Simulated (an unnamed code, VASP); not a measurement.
One calculation of SiGe, two programs

```
CELL_PARAMETERS angstrom
3.78236 0.00000 0.00000
-1.89118 3.27562 0.00000
0.00000 0.00000 6.87397
ATOMIC_POSITIONS crystal
Si 0.66667 0.33333 0.87461
Si 0.33333 0.66667 0.37461
Ge 0.66667 0.33333 0.50039
Ge 0.33333 0.66667 0.00039
```

Alike in both runs: task single point; functional r2SCAN; k mesh 12 × 12 × 6; occupations gaussian, width 0.05 eV; no spin polarisation.

```csv
,VASP,unnamed code
version,VASP 6.6.1,unnamed code
potentials or method,"VASP PAW PBE potentials, release 64 (Si, Ge_d)","scalar-relativistic, plane waves, PAW"
plane-wave cutoff (eV),520,500
valence electrons in the cell,36,36
```

The unnamed code gave:

- gap on the k mesh at the Fermi level (eV): 0.41
- least direct gap on the mesh (eV): 0.41
- pressure (GPa): 1.2
- traceless stress, the component that is largest in VASP (GPa): -12.07
- rms of the force components (eV/Å): 0.375

Which values does VASP return?

gap on the k mesh at the Fermi level (eV): 0.39; least direct gap on the mesh (eV): 0.39; pressure (GPa): 1.1; traceless stress, the component that is largest in VASP (GPa): -12.12; rms of the force components (eV/Å): 0.376.

VASP's potentials were made for PBE, not for r2SCAN. Atom by atom the forces differ by 0.001 eV/Å (rms over components). The functional is the same, so the differences come from potentials, cutoffs and numerics.

How long it took:

- unnamed code: 49 s of wall time on 1 thread of an Intel Xeon at 2.5 GHz (Skylake/Cascade Lake), started by `dft run input.yaml --threads 1 --pin off --max-ram 2560MiB --backend cpu --events-out ev --progress --plain --runs-dir out`.

Each time is that of a single run on a shared host, so it is rough. A time includes anything else that the run computed. The unnamed code was a development build.
